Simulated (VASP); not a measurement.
# BeH2 (P3_121) in VASP: notebook

The runs below take BeH2 through single point, with PBE.

All numbers are computed with VASP 6.6.1; they aren't measurements. Logs are shortened: lines on timing, memory, paths and dates and some standing lists are left out, and cuts for length are marked.

### 1 The cell of the first run

Symmetry: P3_121, No. 152, trigonal system. The conventional cell has a = 4.218 Å, b = 4.218 Å, c = 4.580 Å, α = 90.00°, β = 90.00°, γ = 120.00°. Within 1.9 Å of Be (site symmetry 2) lie 4 H at 1.43 Å. H (site symmetry 1) has 2 Be at 1.43 Å within 1.9 Å.

### 2 Single point, PBE

INCAR

```
SYSTEM = BeH2
PREC = Accurate
ENCUT = 600
EDIFF = 1E-6
ISMEAR = 0
SIGMA = 0.1
LREAL = .FALSE.
LASPH = .TRUE.
NELM = 120
ALGO = Normal
ISIF = 2
LWAVE = .FALSE.
LCHARG = .FALSE.
GGA = PE
NBANDS = 16
GGA_COMPAT = .FALSE.
```

KPOINTS

```
Automatic mesh
0
G
  6 6 4
  0 0 0
```

POSCAR

```
BeH2
1.0
    4.2181737700      0.0000000000      0.0000000000
   -2.1090868850      3.6530456424      0.0000000000
    0.0000000000      0.0000000000      4.5799797136
Be H
3 6
Direct
    0.0000000000      0.4738825591      0.1666666667
    0.5261174409      0.5261174409      0.5000000000
    0.4738825591      0.0000000000      0.8333333333
    0.8829398067      0.6141741578      0.4005992084
    0.2687656490      0.3858258422      0.2660674582
    0.7312343510      0.1170601933      0.0672658751
    0.1170601933      0.7312343510      0.9327341249
    0.3858258422      0.2687656490      0.7339325418
    0.6141741578      0.8829398067      0.5994007916
```

Potentials or basis: VASP PAW PBE potentials, release 64 (Be, H).

Run with:

```bash
$ cat potpaw_PBE.64/Be/POTCAR potpaw_PBE.64/H/POTCAR > POTCAR
$ mpirun -np 1 vasp_std > vasp.out
```

OUTCAR:

```text
SYSTEM = BeH2
   PREC = Accurate
   ENCUT = 600
   EDIFF = 1E-6
   ISMEAR = 0
   LREAL = .FALSE.
   LASPH = .TRUE.
   NELM = 120
   ISIF = 2
   GGA = PE

 ion  position               nearest neighbor table
   1  0.000  0.474  0.167-   4 1.43   7 1.43   6 1.43   5 1.43
   2  0.526  0.526  0.500-   5 1.43   8 1.43   4 1.43   9 1.43
   3  0.474  0.000  0.833-   9 1.43   6 1.43   7 1.43   8 1.43
   4  0.883  0.614  0.401-   1 1.43   2 1.43
   5  0.269  0.386  0.266-   2 1.43   1 1.43
   6  0.731  0.117  0.067-   3 1.43   1 1.43
   7  0.117  0.731  0.933-   1 1.43   3 1.43
   8  0.386  0.269  0.734-   2 1.43   3 1.43
   9  0.614  0.883  0.599-   3 1.43   2 1.43

  LATTYP: Found a hexagonal cell.
 ALAT       =     4.2181737700
 C/A-ratio  =     1.0857731244

  Lattice vectors:

 A1 = (   4.2181737700,   0.0000000000,   0.0000000000)
 A2 = (  -2.1090868850,   3.6530456424,   0.0000000000)
 A3 = (   0.0000000000,   0.0000000000,   4.5799797136)

Analysis of symmetry for initial positions (statically):
=====================================================================
 Subroutine PRICEL returns:
 Original cell was already a primitive cell.

 Routine SETGRP: Setting up the symmetry group for a
 hexagonal supercell.

 Subroutine GETGRP returns: Found  6 space group operations
 (whereof  2 operations were pure point group operations)
 out of a pool of 24 trial point group operations.

The static configuration has the point symmetry C_2 .
 The point group associated with its full space group is D_3 .

Analysis of symmetry for dynamics (positions and initial velocities):
=====================================================================
 Subroutine PRICEL returns:
 Original cell was already a primitive cell.

 Routine SETGRP: Setting up the symmetry group for a
 hexagonal supercell.

 Subroutine GETGRP returns: Found  6 space group operations
 (whereof  2 operations were pure point group operations)
 out of a pool of 24 trial point group operations.

The dynamic configuration has the point symmetry C_2 .
 The point group associated with its full space group is D_3 .

 Subroutine INISYM returns: Found  6 space group operations
 (whereof  2 operations are pure point group operations),
 and found     1 'primitive' translations

----------------------------------------------------------------------------------------

                                     Primitive cell

  volume of cell :      70.5737

  direct lattice vectors                    reciprocal lattice vectors
     4.218173770  0.000000000  0.000000000     0.237069418  0.136872092  0.000000000
    -2.109086885  3.653045642  0.000000000     0.000000000  0.273744184  0.000000000
     0.000000000  0.000000000  4.579979714     0.000000000  0.000000000  0.218341578

  length of vectors
     4.218173770  4.218173770  4.579979714     0.273744184  0.273744184  0.218341578

  position of ions in fractional coordinates (direct lattice)
     0.000000000  0.473882559  0.166666667
     0.526117441  0.526117441  0.500000000
     0.473882559  0.000000000  0.833333333
     0.882939807  0.614174158  0.400599208
     0.268765649  0.385825842  0.266067458
     0.731234351  0.117060193  0.067265875
     0.117060193  0.731234351  0.932734125
     0.385825842  0.268765649  0.733932542
     0.614174158  0.882939807  0.599400792

  ion indices of the primitive-cell ions
   primitive index   ion index
                 1           1
                 2           2
                 3           3
                 4           4
                 5           5
                 6           6
                 7           7
                 8           8
                 9           9

----------------------------------------------------------------------------------------

 KPOINTS: Automatic mesh

Automatic generation of k-mesh.
 Grid dimensions read from file:
 generate k-points for:    6    6    4

 Generating k-lattice:

  Cartesian coordinates                     Fractional coordinates (reciprocal lattice)
     0.039511570  0.022812015  0.000000000     0.166666667  0.000000000  0.000000000
     0.000000000  0.045624031  0.000000000     0.000000000  0.166666667  0.000000000
     0.000000000  0.000000000  0.054585395     0.000000000  0.000000000  0.250000000

  Length of vectors
     0.045624031  0.045624031  0.054585395

  Shift w.r.t. Gamma in fractional coordinates (k-lattice)
     0.000000000  0.000000000  0.000000000

 Subroutine IBZKPT returns following result:
 ===========================================

 Found     24 irreducible k-points:

 Following reciprocal coordinates:
            Coordinates               Weight
  0.000000  0.000000  0.000000      1.000000
  0.166667 -0.000000  0.000000      6.000000
  0.333333 -0.000000  0.000000      6.000000
  0.500000 -0.000000  0.000000      3.000000
  0.166667  0.166667  0.000000      6.000000
  0.333333  0.166667  0.000000     12.000000
[... 16 lines left out ...]
  0.333333  0.166667  0.500000     12.000000
  0.333333  0.333333  0.500000      2.000000
   k-points           NKPTS =     24   k-points in BZ     NKDIM =     24   number of bands    NBANDS=     16
   number of dos      NEDOS =    301   number of ions     NIONS =      9
   total plane-waves  NPLWV =  51840
   dimension x,y,z NGX =    36 NGY =   36 NGZ =   40
   dimension x,y,z NGXF=    72 NGYF=   72 NGZF=   80
   ions per type =               3   6
   NGX,Y,Z   is equivalent  to a cutoff of  14.19, 14.19, 14.52 a.u.
   NGXF,Y,Z  is equivalent  to a cutoff of  28.38, 28.38, 29.04 a.u.
 SYSTEM =  BeH2
   PREC   = accura    normal or accurate (medium, high low for compatibility)
   ISTART =      0    job   : 0-new  1-cont  2-samecut
   ICHARG =      2    charge: 1-file 2-atom 10-const
   ISPIN  =      1    spin polarized calculation?
   LNONCOLLINEAR =      F non collinear calculations
   LSORBIT =      F    spin-orbit coupling
   LASPH  =      T    aspherical Exc in radial PAW
   ENCUT  =  600.0 eV  44.10 Ry    6.64 a.u.   8.42  8.42  9.15*2*pi/ulx,y,z
   NELM   =    120;   NELMIN=  2; NELMDL= -5     # of ELM steps
   EDIFF  = 0.1E-05   stopping-criterion for ELM
   LREAL  =      F    real-space projection
   EDIFFG = 0.1E-04   stopping-criterion for IOM
   NSW    =      0    number of steps for IOM
   IBRION =     -1    ionic relax: 0-MD 1-quasi-New 2-CG
   NFREE  =      0    steps in history (QN), initial steepest desc. (CG)
   ISIF   =      2    stress and relaxation
   ISYM   =      2    0-nonsym 1-usesym 2-fastsym
   POTIM  = 0.5000    time-step for ionic-motion
   TEBEG  =    0.0;   TEEND  =   0.0 temperature during run
   PSTRESS=    0.0 pullay stress
   NELECT =      12.0000    total number of electrons
   NUPDOWN=      -1.0000    fix difference up-down
   EMIN   =  10.00;   EMAX   =-10.00  energy-range for DOS
   EFERMI =   0.00;   METHOD = LEGACY
   ISMEAR =     0;   SIGMA  =   0.10  broadening in eV -4-tet -1-fermi 0-gaus
   EFERMI_NEDOS =   21; number of points for ismear=-14 and -15
   IALGO  =     38    algorithm
   IMIX   =      4    mixing-type and parameters
     AMIX     =   0.40;   BMIX     =  1.00
     AMIX_MAG =   1.60;   BMIX_MAG =  1.00
  volume/ion in A,a.u.               =       7.84        52.92
  Fermi-wavevector in a.u.,A,eV,Ry     =   0.906959  1.713904 11.191801  0.822574
  Thomas-Fermi vector in A             =   2.030709
   LORBIT       =      0    0 simple, 1 ext, 2 COOP (PROOUT), +10 PAW based schemes
   GGA     = PE    functional components
   LHFCALC =     F    Hartree Fock is set to
   AEXX    =    0.0000 exact exchange contribution
   IVDW    =     0    specifies the selected vdW correction
   LEPSILON=     F    determine dielectric tensor
   LRPA    =     F    only Hartree local field effects (RPA)
 non-spin polarized calculation
 Gauss-broadening in eV      SIGMA  =   0.10
  energy-cutoff  :      600.00
  volume of cell :       70.57
 maximum number of plane-waves:      2389
 NGX is ok and might be reduce to    36
   NGX = 17   NGY = 17   NGZ = 19

 number of electron      11.9999999 magnetization

 Free energy of the ion-electron system (eV)
  ---------------------------------------------------
  ext. energy  EPLUGINS =         0.00000000
  ---------------------------------------------------
  free energy    TOTEN  =       -31.90224751 eV

  energy without entropy =      -31.90224751  energy(sigma->0) =      -31.90224751

 E-fermi :  -1.7082     XC(G=0):  -8.1261

 val. band max:       -2.1785826728   @ k =   0.0000   0.0000   0.5000
 cond. band min:       3.6689534720   @ k =   0.5000  -0.0000   0.0000
 fundamental gap:      5.8475361448
 Fermi energy:        -1.7082280369

 k-point     1 :       0.0000    0.0000    0.0000
  band No.  band energies     occupation
      1      -8.5954      2.00000
      2      -4.0259      2.00000
      3      -4.0259      2.00000
      4      -2.7776      2.00000
      5      -2.7776      2.00000
      6      -2.2720      2.00000
[... 8 lines left out ...]
     15       9.2250      0.00000
     16       9.8043      0.00000

 k-point     2 :       0.1667   -0.0000    0.0000
  band No.  band energies     occupation
      1      -8.3619      2.00000
      2      -4.1488      2.00000
      3      -3.9649      2.00000
      4      -3.1685      2.00000
      5      -3.0105      2.00000
      6      -2.2867      2.00000
[... 8 lines left out ...]
     15      10.1285      0.00000
     16      11.0077      0.00000

 k-point     3 :       0.3333   -0.0000    0.0000
  band No.  band energies     occupation
      1      -7.6795      2.00000
      2      -5.1767      2.00000
      3      -3.8785      2.00000
      4      -3.2528      2.00000
      5      -3.1840      2.00000
      6      -2.5043      2.00000
[... 8 lines left out ...]
     15      11.3611      0.00000
     16      12.2120      0.00000

 k-point     4 :       0.5000   -0.0000    0.0000
  band No.  band energies     occupation
      1      -6.8064      2.00000
      2      -6.3038      2.00000
      3      -3.8938      2.00000
      4      -3.1468      2.00000
      5      -3.0562      2.00000
      6      -2.7582      2.00000
[... 8 lines left out ...]
     15      10.7823      0.00000
     16      12.5929      0.00000

 k-point     5 :       0.1667    0.1667    0.0000
  band No.  band energies     occupation
      1      -7.9031      2.00000
      2      -4.5918      2.00000
      3      -4.2245      2.00000
      4      -3.2427      2.00000
      5      -3.2262      2.00000
      6      -2.3327      2.00000
[... 8 lines left out ...]
     15      10.7844      0.00000
     16      11.4688      0.00000

 k-point     6 :       0.3333    0.1667    0.0000
  band No.  band energies     occupation
      1      -7.0371      2.00000
      2      -5.7322      2.00000
      3      -4.5743      2.00000
      4      -3.0957      2.00000
      5      -2.9678      2.00000
      6      -2.5877      2.00000
[... 8 lines left out ...]
     15      10.9434      0.00000
     16      12.3291      0.00000
[... 267 lines left out ...]
 k-point    21 :       0.5000   -0.0000    0.5000
  band No.  band energies     occupation
      1      -6.0306      2.00000
      2      -5.4621      2.00000
      3      -5.2234      2.00000
      4      -4.4567      2.00000
      5      -2.9953      2.00000
      6      -2.8717      2.00000
[... 8 lines left out ...]
     15      12.0101      0.00000
     16      12.6079      0.00000

 k-point    22 :       0.1667    0.1667    0.5000
  band No.  band energies     occupation
      1      -6.6835      2.00000
      2      -6.6114      2.00000
      3      -3.6699      2.00000
      4      -3.2895      2.00000
      5      -3.0371      2.00000
      6      -2.8005      2.00000
[... 8 lines left out ...]
     15      11.1343      0.00000
     16      11.5100      0.00000

 k-point    23 :       0.3333    0.1667    0.5000
  band No.  band energies     occupation
      1      -6.0640      2.00000
      2      -5.7870      2.00000
      3      -4.6806      2.00000
      4      -4.1153      2.00000
      5      -3.3547      2.00000
      6      -3.2398      2.00000
[... 8 lines left out ...]
     15      12.0991      0.00000
     16      12.4951      0.00000

 k-point    24 :       0.3333    0.3333    0.5000
  band No.  band energies     occupation
      1      -5.7144      2.00000
      2      -5.1187      2.00000
      3      -5.1187      2.00000
      4      -4.0420      2.00000
      5      -3.8845      2.00000
      6      -3.8845      2.00000
[... 8 lines left out ...]
     15      11.3400      0.00000
     16      13.4064      0.00000

------------------------ aborting loop because EDIFF is reached ----------------------------------------

  FORCE on cell =-STRESS in cart. coord.  units (eV):
  Direction    XX          YY          ZZ          XY          YZ          ZX
  --------------------------------------------------------------------------------------
  -------------------------------------------------------------------------------------
  Total       -0.0392307     -0.0392307      0.0026265      0.0000000      0.0000000      0.0000000
  in kB       -0.8906227     -0.8906227      0.0596276      0.0000000      0.0000000      0.0000000
  external PRESSURE =      -0.5738726 kB  Pullay stress =       0.0000000 kB

 VOLUME and BASIS-vectors are now :
 -----------------------------------------------------------------------------
  energy-cutoff  :      600.00
  volume of cell :       70.57
      direct lattice vectors                 reciprocal lattice vectors
     4.218173770  0.000000000  0.000000000     0.237069418  0.136872092  0.000000000
    -2.109086885  3.653045642  0.000000000     0.000000000  0.273744184  0.000000000
     0.000000000  0.000000000  4.579979714     0.000000000  0.000000000  0.218341578

 POSITION                                       TOTAL-FORCE (eV/Angst)
 -----------------------------------------------------------------------------------
     -0.99946      1.73111      0.76333         0.007490     -0.012973      0.000000
      1.10963      1.92193      2.28999         0.007490      0.012973      0.000000
      1.99892      0.00000      3.81665        -0.014980      0.000000      0.000000
      2.42905      2.24361      1.83474        -0.007525      0.006305      0.007766
      0.31996      1.40944      1.21858        -0.007525     -0.006305     -0.007766
      2.83758      0.42763      0.30808         0.009223      0.003365      0.007766
     -1.04846      2.67123      4.27190        -0.001698      0.009670     -0.007766
      1.06063      0.98181      3.36140        -0.001698     -0.009670      0.007766
      0.72850      3.22542      2.74524         0.009223     -0.003365     -0.007766
 -----------------------------------------------------------------------------------
    total drift:                               -0.000001     -0.000001      0.000000

  FREE ENERGIE OF THE ION-ELECTRON SYSTEM (eV)
  ---------------------------------------------------
  free  energy   TOTEN  =       -31.9022475097 eV

  energy  without entropy=      -31.9022475097  energy(sigma->0) =      -31.90224751
```

Wall time 37 s (1 thread of Intel Xeon 8481C, shared host); peak memory 0.21 GiB.

What came out:

```yaml
Free_energy: -31.9022 eV
Pressure: -0.1 GPa
Largest_force: 0.015 eV/Å
Band_gap_on_the_k_mesh: 5.85 eV (least direct gap 6.27 eV)
```

Forces on the atoms (eV/Å):
```
Be   0.007 -0.013  0.000
Be   0.007  0.013  0.000
Be  -0.015  0.000  0.000
H   -0.008  0.006  0.008
H   -0.008 -0.006 -0.008
H    0.009  0.003  0.008
H   -0.002  0.010 -0.008
H   -0.002 -0.010  0.008
H    0.009 -0.003 -0.008
```

Stress tensor (GPa, compression positive):
```
-0.09  0.00  0.00
 0.00 -0.09  0.00
 0.00  0.00  0.01
```

A k mesh can miss the band edges.

(Continued in part 2 of 2.)
